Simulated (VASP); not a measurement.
# AlAs (gw) (R3m) in VASP: single point with PBEsol

Aim: the single point of AlAs (gw) with PBEsol.

Program: VASP 6.6.1. These are calculated values, not measurements. Logs are shortened: lines on timing, memory, paths and dates and some standing lists are left out, and cuts for length are marked.

### 1 The cell of the first run

It takes space group R3m (No. 160, trigonal). Conventional cell: a = 4.021 Å, b = 4.021 Å, c = 9.730 Å, α = 90.00°, β = 90.00°, γ = 120.00°. Within 3.2 Å of Al (site symmetry 3m) lie 4 As at 2.45 to 2.46 Å. As (site symmetry 3m) has 4 Al at 2.45 to 2.46 Å within 3.2 Å.

### 2 Single point, PBEsol

The input, INCAR:

```
SYSTEM = AlAs
PREC = Accurate
ENCUT = 500
EDIFF = 1E-6
ISMEAR = 0
SIGMA = 0.01
LREAL = .FALSE.
LASPH = .TRUE.
NELM = 120
ALGO = Normal
ISIF = 2
LWAVE = .FALSE.
LCHARG = .TRUE.
GGA = PS
LELF = .TRUE.
LVHAR = .TRUE.
NBANDS = 11
GGA_COMPAT = .FALSE.
```

The input, KPOINTS:

```
regular mesh
0
G
  6 6 6
  0 0 0
```

The input, POSCAR:

```
AlAs
1.0
   -0.0230920272      2.8204720449      2.8204720449
    2.8204720449     -0.0230920272      2.8204720449
    2.8204720449      2.8204720449     -0.0230920272
Al As
1 1
Direct
   -0.0006548779     -0.0006548779     -0.0006548779
    0.2506548779      0.2506548779      0.2506548779
```

Potentials or basis: VASP PAW PBE potentials, release 64 (Al, As).

On the command line:

```sh
$ cat potpaw_PBE.64/Al/POTCAR potpaw_PBE.64/As/POTCAR > POTCAR
$ mpirun -np 1 vasp_std > vasp.out
```

OUTCAR:

```text
SYSTEM = AlAs
   PREC = Accurate
   ENCUT = 500
   EDIFF = 1E-6
   ISMEAR = 0
   LREAL = .FALSE.
   LASPH = .TRUE.
   NELM = 120
   ISIF = 2
   GGA = PS

 ion  position               nearest neighbor table
   1  0.999  0.999  0.999-   2 2.45   2 2.46   2 2.46   2 2.46
   2  0.251  0.251  0.251-   1 2.45   1 2.46   1 2.46   1 2.46

  LATTYP: Found a trigonal (rhomboedric) cell.
 ALAT       =     3.9888166608
 COS(alpha) =     0.4917962254

  Lattice vectors:

 A1 = (  -0.0230920272,   2.8204720449,   2.8204720449)
 A2 = (   2.8204720449,  -0.0230920272,   2.8204720449)
 A3 = (   2.8204720449,   2.8204720449,  -0.0230920272)

Analysis of symmetry for initial positions (statically):
=====================================================================
 Subroutine PRICEL returns:
 Original cell was already a primitive cell.

 Routine SETGRP: Setting up the symmetry group for a
 trigonal (rhombohedral) supercell.

 Subroutine GETGRP returns: Found  6 space group operations
 (whereof  6 operations were pure point group operations)
 out of a pool of 12 trial point group operations.

The static configuration has the point symmetry C_3v.

Analysis of symmetry for dynamics (positions and initial velocities):
=====================================================================
 Subroutine PRICEL returns:
 Original cell was already a primitive cell.

 Routine SETGRP: Setting up the symmetry group for a
 trigonal (rhombohedral) supercell.

 Subroutine GETGRP returns: Found  6 space group operations
 (whereof  6 operations were pure point group operations)
 out of a pool of 12 trial point group operations.

The dynamic configuration has the point symmetry C_3v.

 Subroutine INISYM returns: Found  6 space group operations
 (whereof  6 operations are pure point group operations),
 and found     1 'primitive' translations

----------------------------------------------------------------------------------------

                                     Primitive cell

  volume of cell :      45.4251

  direct lattice vectors                    reciprocal lattice vectors
    -0.023092027  2.820472045  2.820472045    -0.175112904  0.176558440  0.176558440
     2.820472045 -0.023092027  2.820472045     0.176558440 -0.175112904  0.176558440
     2.820472045  2.820472045 -0.023092027     0.176558440  0.176558440 -0.175112904

  length of vectors
     3.988816661  3.988816661  3.988816661     0.304975892  0.304975892  0.304975892
[... 88 lines left out ...]
   ISYM   =      2    0-nonsym 1-usesym 2-fastsym
   POTIM  = 0.5000    time-step for ionic-motion
   TEBEG  =    0.0;   TEEND  =   0.0 temperature during run
   PSTRESS=    0.0 pullay stress
   NELECT =       8.0000    total number of electrons
   NUPDOWN=      -1.0000    fix difference up-down
   EMIN   =  10.00;   EMAX   =-10.00  energy-range for DOS
   EFERMI =   0.00;   METHOD = LEGACY
   ISMEAR =     0;   SIGMA  =   0.01  broadening in eV -4-tet -1-fermi 0-gaus
   EFERMI_NEDOS =   21; number of points for ismear=-14 and -15
   IALGO  =     38    algorithm
   IMIX   =      4    mixing-type and parameters
     AMIX     =   0.40;   BMIX     =  1.00
     AMIX_MAG =   1.60;   BMIX_MAG =  1.00
  volume/ion in A,a.u.               =      22.71       153.27
  Fermi-wavevector in a.u.,A,eV,Ry     =   0.917641  1.734090 11.456985  0.842065
  Thomas-Fermi vector in A             =   2.042633
   LORBIT       =      0    0 simple, 1 ext, 2 COOP (PROOUT), +10 PAW based schemes
   GGA     = PS    functional components
   LHFCALC =     F    Hartree Fock is set to
   AEXX    =    0.0000 exact exchange contribution
   IVDW    =     0    specifies the selected vdW correction
   LEPSILON=     F    determine dielectric tensor
   LRPA    =     F    only Hartree local field effects (RPA)
 non-spin polarized calculation
 Gauss-broadening in eV      SIGMA  =   0.01
  energy-cutoff  :      500.00
  volume of cell :       45.43
 maximum number of plane-waves:      1175
 NGX is ok and might be reduce to    30
   NGX = 15   NGY = 15   NGZ = 15

 number of electron       8.0000000 magnetization

 Free energy of the ion-electron system (eV)
  ---------------------------------------------------
  ext. energy  EPLUGINS =         0.00000000
  ---------------------------------------------------
  free energy    TOTEN  =       -10.05125563 eV

  energy without entropy =      -10.05125563  energy(sigma->0) =      -10.05125563

 E-fermi :   3.9916     XC(G=0):  -9.1871

 val. band max:        3.8639041282   @ k =   0.0000   0.0000   0.0000
 cond. band min:       5.1070546160   @ k =   0.5000   0.5000  -0.0000
 fundamental gap:      1.2431504878
 Fermi energy:         3.9916423693

 k-point     1 :       0.0000    0.0000    0.0000
  band No.  band energies     occupation
      1      -8.0841      2.00000
      2       3.7591      2.00000
      3       3.7591      2.00000
      4       3.8639      2.00000
      5       5.7525      0.00000
      6       8.0042      0.00000
      7       8.0042      0.00000
      8       8.1494      0.00000
      9      12.4935      0.00000
     10      12.7780      0.00000
     11      12.7780      0.00000
[... 309 lines left out ...]
 k-point    24 :      -0.3333    0.5000    0.1667
  band No.  band energies     occupation
      1      -6.0847      2.00000
      2      -1.4030      2.00000
      3       0.8271      2.00000
      4       1.0786      2.00000
      5       6.8611      0.00000
      6       7.8517      0.00000
      7      10.8319      0.00000
      8      11.5758      0.00000
      9      14.3020      0.00000
     10      16.0575      0.00000
     11      16.2824      0.00000

 [... further k-points ...]

------------------------ aborting loop because EDIFF is reached ----------------------------------------

  FORCE on cell =-STRESS in cart. coord.  units (eV):
  Direction    XX          YY          ZZ          XY          YZ          ZX
  --------------------------------------------------------------------------------------
  -------------------------------------------------------------------------------------
  Total        0.2011568      0.2011568      0.2011568      0.1182239      0.1182239      0.1182239
  in kB        7.0949431      7.0949431      7.0949431      4.1698422      4.1698422      4.1698422
  external PRESSURE =       7.0949431 kB  Pullay stress =       0.0000000 kB

 VOLUME and BASIS-vectors are now :
 -----------------------------------------------------------------------------
  energy-cutoff  :      500.00
  volume of cell :       45.43
      direct lattice vectors                 reciprocal lattice vectors
    -0.023092027  2.820472045  2.820472045    -0.175112904  0.176558440  0.176558440
     2.820472045 -0.023092027  2.820472045     0.176558440 -0.175112904  0.176558440
     2.820472045  2.820472045 -0.023092027     0.176558440  0.176558440 -0.175112904

 POSITION                                       TOTAL-FORCE (eV/Angst)
 -----------------------------------------------------------------------------------
      5.61417      5.61417      5.61417         0.001081      0.001081      0.001081
      1.40814      1.40814      1.40814        -0.001081     -0.001081     -0.001081
 -----------------------------------------------------------------------------------
    total drift:                                0.000015      0.000015      0.000015

  FREE ENERGIE OF THE ION-ELECTRON SYSTEM (eV)
  ---------------------------------------------------
  free  energy   TOTEN  =       -10.0512556340 eV

  energy  without entropy=      -10.0512556340  energy(sigma->0) =      -10.05125563
```

stdout:

```text
POSCAR found type information on POSCAR AlAs
 POSCAR found :  2 types and       2 ions
 scaLAPACK will be used
 -----------------------------------------------------------------------------
|                                                                             |
|                                                                             |
|     You enforced a specific xc type in the INCAR file but a different       |
|     I HOPE YOU KNOW WHAT YOU ARE DOING!                                     |
|                                                                             |
 -----------------------------------------------------------------------------

 LDA part: xc-table for (Slater+PW92), standard interpolation
 POSCAR, INCAR and KPOINTS ok, starting setup
 FFT: planning ... GRIDC
 FFT: planning ... GRID_SOFT
 FFT: planning ... GRID
 WAVECAR not read
 entering main loop
```

It took 26 s on 1 thread of Intel Xeon 8259CL, shared host; peak memory 0.17 GiB.

What came out:

| Quantity | Value |
| --- | --- |
| Free energy | -10.0513 eV |
| Pressure | 0.7 GPa |
| Band gap on the k mesh | 1.24 eV, indirect (least direct gap 1.89 eV) |

Stress tensor (GPa, compression positive):
```
0.71 0.42 0.42
0.42 0.71 0.42
0.42 0.42 0.71
```

Levels at points of the mesh, in eV from the valence-band top:
```tsv
k point	band 2	band 3	band 4	band 5	band 6	band 7
(0.00, 0.00, 0.00)	-0.10	-0.10	0.00	1.89	4.14	4.14
(0.50, 0.00, 0.00)	-5.68	-0.90	-0.85	2.04	4.55	4.61
(0.50, 0.50, 0.00)	-5.51	-2.30	-2.20	1.24	2.15	10.17
(0.50, 0.50, 0.50)	-5.64	-0.95	-0.95	1.90	4.49	4.49
```

Caveat: the PAW data sets were made with another functional, which shifts forces and pressure a little.
